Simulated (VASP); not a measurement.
# W (Im-3m) in VASP: further runs

Aim: see how the results for W move with the level of theory and the settings. Levels: r2SCAN, PBE. Tasks: single point.

Everything below comes from runs of VASP 6.6.1. Logs are shortened: lines on timing, memory, paths and dates and some standing lists are left out, and cuts for length are marked.

## (1) The cell of the first run

The structure is cubic, space group Im-3m (No. 229). Conventional cell: a = 3.151 Å, b = 3.151 Å, c = 3.151 Å, α = 90.00°, β = 90.00°, γ = 90.00°. W (site symmetry m-3m) has 14 W at 2.73 to 3.15 Å within 3.6 Å.

## (2) Single point, r2SCAN (15.64 Å³/atom)

POSCAR

```
W
1.0
   -1.5753373242      1.5753373242      1.5753373242
    1.5753373242     -1.5753373242      1.5753373242
    1.5753373242      1.5753373242     -1.5753373242
W
1
Direct
    0.0000000000      0.0000000000      0.0000000000
```

INCAR.step1

```
PREC = Accurate ; ENCUT = 550
ISMEAR = 0 ; SIGMA = 0.05
LREAL = False ; LASPH = True
NELM = 120 ; NBANDS = 13
GGA = PE ; ALGO = Normal
EDIFF = 1E-5 ; LWAVE = True
LCHARG = False ; GGA_COMPAT = False
```

INCAR.step2

```
PREC = Accurate ; ENCUT = 550
EDIFF = 1E-6 ; ISMEAR = 0
SIGMA = 0.05 ; LREAL = False
LASPH = True ; NELM = 120
ALGO = Normal ; ISIF = 2
LWAVE = False ; LCHARG = True
METAGGA = R2SCAN ; LMIXTAU = True
LELF = True ; LVHAR = True
NBANDS = 13 ; ISTART = 1
GGA_COMPAT = False
```

KPOINTS

```
regular mesh
0
Gamma
  18 18 18
```

Potentials or basis: VASP PAW PBE potentials, release 64 (W_sv).

Command:

```sh
> cat potpaw_PBE.64/W_sv/POTCAR > POTCAR
> cp INCAR.step1 INCAR
> mpirun -np 1 vasp_std > vasp.out
> cp INCAR.step2 INCAR
> mpirun -np 1 vasp_std > vasp.out
```

OUTCAR:

```text
PREC = Accurate
   ENCUT = 550
   EDIFF = 1E-6
   ISMEAR = 0
   LREAL = False
   LASPH = True
   NELM = 120
   ISIF = 2
   METAGGA = R2SCAN
   ISTART = 1

 ion  position               nearest neighbor table
   1  0.000  0.000  0.000-

  LATTYP: Found a body centered cubic cell.
 ALAT       =     3.1506746484

  Lattice vectors:

 A1 = (  -1.5753373242,   1.5753373242,   1.5753373242)
 A2 = (   1.5753373242,  -1.5753373242,   1.5753373242)
 A3 = (   1.5753373242,   1.5753373242,  -1.5753373242)

Analysis of symmetry for initial positions (statically):
=====================================================================
 Subroutine PRICEL returns:
 Original cell was already a primitive cell.

 Routine SETGRP: Setting up the symmetry group for a
 body centered cubic supercell.

 Subroutine GETGRP returns: Found 48 space group operations
 (whereof 48 operations were pure point group operations)
 out of a pool of 48 trial point group operations.

The static configuration has the point symmetry O_h .

Analysis of symmetry for dynamics (positions and initial velocities):
=====================================================================
 Subroutine PRICEL returns:
 Original cell was already a primitive cell.

 Routine SETGRP: Setting up the symmetry group for a
 body centered cubic supercell.

 Subroutine GETGRP returns: Found 48 space group operations
 (whereof 48 operations were pure point group operations)
 out of a pool of 48 trial point group operations.

The dynamic configuration has the point symmetry O_h .

 Subroutine INISYM returns: Found 48 space group operations
 (whereof 48 operations are pure point group operations),
 and found     1 'primitive' translations

----------------------------------------------------------------------------------------

                                     Primitive cell

  volume of cell :      15.6380

  direct lattice vectors                    reciprocal lattice vectors
    -1.575337324  1.575337324  1.575337324     0.000000000  0.317392340  0.317392340
     1.575337324 -1.575337324  1.575337324     0.317392340  0.000000000  0.317392340
     1.575337324  1.575337324 -1.575337324     0.317392340  0.317392340  0.000000000

  length of vectors
     2.728564285  2.728564285  2.728564285     0.448860552  0.448860552  0.448860552

  position of ions in fractional coordinates (direct lattice)
     0.000000000  0.000000000  0.000000000

  ion indices of the primitive-cell ions
   primitive index   ion index
                 1           1

----------------------------------------------------------------------------------------

 KPOINTS: regular mesh

Automatic generation of k-mesh.
 Grid dimensions read from file:
 generate k-points for:   18   18   18

 Generating k-lattice:

  Cartesian coordinates                     Fractional coordinates (reciprocal lattice)
     0.000000000  0.017632908  0.017632908     0.055555556  0.000000000  0.000000000
     0.017632908  0.000000000  0.017632908     0.000000000  0.055555556  0.000000000
     0.017632908  0.017632908  0.000000000     0.000000000  0.000000000  0.055555556

  Length of vectors
     0.024936697  0.024936697  0.024936697

  Shift w.r.t. Gamma in fractional coordinates (k-lattice)
     0.000000000  0.000000000  0.000000000

 Subroutine IBZKPT returns following result:
 ===========================================

 Found    195 irreducible k-points:

 Following reciprocal coordinates:
            Coordinates               Weight
  0.000000  0.000000  0.000000      1.000000
  0.055556  0.000000  0.000000     12.000000
  0.111111  0.000000  0.000000     12.000000
  0.166667  0.000000  0.000000     12.000000
  0.222222  0.000000  0.000000     12.000000
  0.277778  0.000000  0.000000     12.000000
[... 16 lines left out ...]
  0.333333  0.111111  0.000000     48.000000
  0.388889  0.111111  0.000000     48.000000
 [... further k-points ...]
   k-points           NKPTS =    195   k-points in BZ     NKDIM =    195   number of bands    NBANDS=     13
   number of dos      NEDOS =    301   number of ions     NIONS =      1
   total plane-waves  NPLWV =  13824
   dimension x,y,z NGX =    24 NGY =   24 NGZ =   24
   dimension x,y,z NGXF=    48 NGYF=   48 NGZF=   48
   ions per type =               1
   NGX,Y,Z   is equivalent  to a cutoff of  14.62, 14.62, 14.62 a.u.
   NGXF,Y,Z  is equivalent  to a cutoff of  29.25, 29.25, 29.25 a.u.
 SYSTEM =  unknown system
   PREC   = accura    normal or accurate (medium, high low for compatibility)
   ISTART =      1    job   : 0-new  1-cont  2-samecut
   ICHARG =      0    charge: 1-file 2-atom 10-const
   ISPIN  =      1    spin polarized calculation?
   LNONCOLLINEAR =      F non collinear calculations
   LSORBIT =      F    spin-orbit coupling
   LASPH  =      T    aspherical Exc in radial PAW
   ENCUT  =  550.0 eV  40.42 Ry    6.36 a.u.   5.22  5.22  5.22*2*pi/ulx,y,z
   NELM   =    120;   NELMIN=  2; NELMDL=  0     # of ELM steps
   EDIFF  = 0.1E-05   stopping-criterion for ELM
   LREAL  =      F    real-space projection
[... 7 lines left out ...]
   TEBEG  =    0.0;   TEEND  =   0.0 temperature during run
   PSTRESS=    0.0 pullay stress
   NELECT =      14.0000    total number of electrons
   NUPDOWN=      -1.0000    fix difference up-down
   EMIN   =  10.00;   EMAX   =-10.00  energy-range for DOS
   EFERMI =   0.00;   METHOD = LEGACY
   ISMEAR =     0;   SIGMA  =   0.05  broadening in eV -4-tet -1-fermi 0-gaus
   EFERMI_NEDOS =   21; number of points for ismear=-14 and -15
   IALGO  =     38    algorithm
   IMIX   =      4    mixing-type and parameters
     AMIX     =   0.40;   BMIX     =  1.00
     AMIX_MAG =   1.60;   BMIX_MAG =  1.00
  volume/ion in A,a.u.               =      15.64       105.53
  Fermi-wavevector in a.u.,A,eV,Ry     =   1.577819  2.981646 33.871894  2.489514
  Thomas-Fermi vector in A             =   2.678444
   LORBIT       =      0    0 simple, 1 ext, 2 COOP (PROOUT), +10 PAW based schemes
   METAGGA = R2SCAN    functional components
   LHFCALC =     F    Hartree Fock is set to
   AEXX    =    0.0000 exact exchange contribution
   IVDW    =     0    specifies the selected vdW correction
   LEPSILON=     F    determine dielectric tensor
   LRPA    =     F    only Hartree local field effects (RPA)
 non-spin polarized calculation
 Gauss-broadening in eV      SIGMA  =   0.05
  energy-cutoff  :      550.00
  volume of cell :       15.64
 maximum number of plane-waves:       470
 NGX is ok and might be reduce to    24

 number of electron      14.0000001 magnetization

 Free energy of the ion-electron system (eV)
  ---------------------------------------------------
  ext. energy  EPLUGINS =         0.00000000
  ---------------------------------------------------
  free energy    TOTEN  =       -51.33946122 eV

  energy without entropy =      -51.33837850  energy(sigma->0) =      -51.33891986

 E-fermi :  11.4805     XC(G=0): -15.0464

 val. band max:       11.4701436108   @ k =  -0.1667   0.1667   0.0556
 cond. band min:      11.4860228806   @ k =   0.5000   0.5000   0.0556
 fundamental gap:      0.0158792698
 Fermi energy:        11.4804745390

 k-point     1 :       0.0000    0.0000    0.0000
  band No.  band energies     occupation
      1     -64.6018      2.00000
      2     -27.4401      2.00000
      3     -27.4401      2.00000
      4     -27.4401      2.00000
      5       1.2822      2.00000
      6      10.1840      2.00000
      7      10.1840      2.00000
      8      10.1840      2.00000
      9      14.0849      0.00000
     10      14.0849      0.00000
     11      26.7758      0.00000
     12      26.7758      0.00000
     13      26.7758      0.00000

 k-point     2 :       0.0556    0.0000    0.0000
  band No.  band energies     occupation
      1     -64.5970      2.00000
      2     -27.4872      2.00000
      3     -27.4546      2.00000
      4     -27.4404      2.00000
      5       1.4414      2.00000
      6      10.0851      2.00000
      7      10.1609      2.00000
      8      10.3371      2.00000
      9      13.9221      0.00000
     10      14.0840      0.00000
     11      26.9130      0.00000
     12      27.0468      0.00000
     13      27.1680      0.00000

 k-point     3 :       0.1111    0.0000    0.0000
  band No.  band energies     occupation
      1     -64.5831      2.00000
      2     -27.6214      2.00000
      3     -27.4961      2.00000
      4     -27.4411      2.00000
      5       1.9009      2.00000
      6       9.8122      2.00000
      7      10.0641      2.00000
      8      10.7910      2.00000
      9      13.5719      0.00000
     10      14.0895      0.00000
     11      27.2570      0.00000
     12      27.8342      0.00000
     13      28.1635      0.00000
[... 305 lines left out ...]
 k-point    23 :       0.3333    0.1111    0.0000
  band No.  band energies     occupation
      1     -64.4542      2.00000
      2     -28.6887      2.00000
      3     -27.8936      2.00000
      4     -27.5104      2.00000
      5       5.3033      2.00000
      6       7.9844      2.00000
      7      10.0452      2.00000
      8      13.6633      0.00000
      9      14.9887      0.00000
     10      17.1560      0.00000
     11      24.3096      0.00000
     12      25.6219      0.00000
     13      30.3734      0.00000

 k-point    24 :       0.3889    0.1111    0.0000
  band No.  band energies     occupation
      1     -64.4410      2.00000
      2     -28.7868      2.00000
      3     -27.9417      2.00000
      4     -27.5121      2.00000
      5       5.2976      2.00000
      6       7.8312      2.00000
      7      10.7956      2.00000
      8      13.7741      0.00000
      9      15.2094      0.00000
     10      18.2496      0.00000
     11      23.2091      0.00000
     12      24.7607      0.00000
     13      29.3001      0.00000

 [... further k-points ...]

------------------------ aborting loop because EDIFF is reached ----------------------------------------

  FORCE on cell =-STRESS in cart. coord.  units (eV):
  Direction    XX          YY          ZZ          XY          YZ          ZX
  --------------------------------------------------------------------------------------
  -------------------------------------------------------------------------------------
  Total        0.6700166      0.6700166      0.6700166     -0.0000000      0.0000000      0.0000000
  in kB       68.6460390     68.6460390     68.6460390     -0.0000000      0.0000000      0.0000000
  external PRESSURE =      68.6460390 kB  Pullay stress =       0.0000000 kB

 VOLUME and BASIS-vectors are now :
 -----------------------------------------------------------------------------
  energy-cutoff  :      550.00
  volume of cell :       15.64
      direct lattice vectors                 reciprocal lattice vectors
    -1.575337324  1.575337324  1.575337324     0.000000000  0.317392340  0.317392340
     1.575337324 -1.575337324  1.575337324     0.317392340  0.000000000  0.317392340
     1.575337324  1.575337324 -1.575337324     0.317392340  0.317392340  0.000000000

 POSITION                                       TOTAL-FORCE (eV/Angst)
 -----------------------------------------------------------------------------------
      0.00000      0.00000      0.00000        -0.000000      0.000000      0.000000
 -----------------------------------------------------------------------------------
    total drift:                                0.000000      0.000000      0.000000

  FREE ENERGIE OF THE ION-ELECTRON SYSTEM (eV)
  ---------------------------------------------------
  free  energy   TOTEN  =       -51.3394612244 eV

  energy  without entropy=      -51.3383785046  energy(sigma->0) =      -51.33891986
```

Wall time 1.9 min (1 thread of Intel Xeon 8481C, shared host); peak memory 0.18 GiB.

What came out:

| Item | Value |
| --- | --- |
| Free energy | -51.3395 eV |
| Pressure | 6.9 GPa |
| Band gap on the k mesh | zero (bands 7 and 8 overlap by 6.75 eV) |

Caveat: the cell stands under pressure; the PAW data sets were made with another functional, which shifts forces and pressure a little; spin-orbit coupling is left out, which moves the levels of the heavy elements.

## (3) Single point, PBE (16.57 Å³/atom)

This run uses another cell than the first one, of 16.57 Å³/atom.

INCAR

```
PREC     = Accurate       # precision mode
ENCUT    = 500            # plane-wave cutoff, eV
EDIFF    = 1E-6           # SCF threshold, eV
ISMEAR   = 0              # smearing method
SIGMA    = 0.05           # smearing width, eV
LREAL    = F              # projectors in reciprocal space
LASPH    = T              # aspherical terms in the spheres
NELM     = 120            # most SCF steps
ALGO     = Normal         # electronic algorithm
ISIF     = 2              # what is computed and relaxed
LWAVE    = F              # write WAVECAR
LCHARG   = F              # write CHGCAR
GGA      = PE             # functional
NBANDS   = 13             # bands
GGA_COMPAT= F
```

KPOINTS

```
regular mesh
0
Gamma
  8 8 8
```

POSCAR

```
W
1.0
   -1.6060872531      1.6060872531      1.6060872531
    1.6060872531     -1.6060872531      1.6060872531
    1.6060872531      1.6060872531     -1.6060872531
W
1
Direct
    0.0000000000      0.0000000000      0.0000000000
```

Potentials or basis: VASP PAW PBE potentials, release 64 (W_sv).

Command:

```sh
> cat potpaw_PBE.64/W_sv/POTCAR > POTCAR
> mpirun -np 1 vasp_std > vasp.out
```

It used 5.8 s of CPU time on 1 thread of Intel Xeon 8481C (shared host).

The run converged. Its results:

* Free energy: -12.9474 eV
* Pressure: -7.1 GPa
* Band gap on the k mesh: zero (bands 7 and 8 overlap by 6.01 eV)

Levels at points of the mesh, in eV from the Fermi level:
| k point | band 5 | band 6 | band 7 | band 8 | band 9 | band 10 |
| --- | --- | --- | --- | --- | --- | --- |
| (0.00, 0.00, 0.00) | -9.14 | -0.91 | -0.91 | -0.91 | 2.40 | 2.40 |
| (0.50, 0.00, 0.00) | -5.74 | -3.11 | 0.78 | 2.27 | 3.20 | 6.01 |
| (0.50, 0.50, 0.50) | -5.24 | -5.24 | 5.10 | 5.10 | 5.10 | 8.15 |

Caveat: the cell stands under tension; spin-orbit coupling is left out, which moves the levels of the heavy elements.

The gap in the log of VASP goes by the Fermi energy; the results here count the filled bands.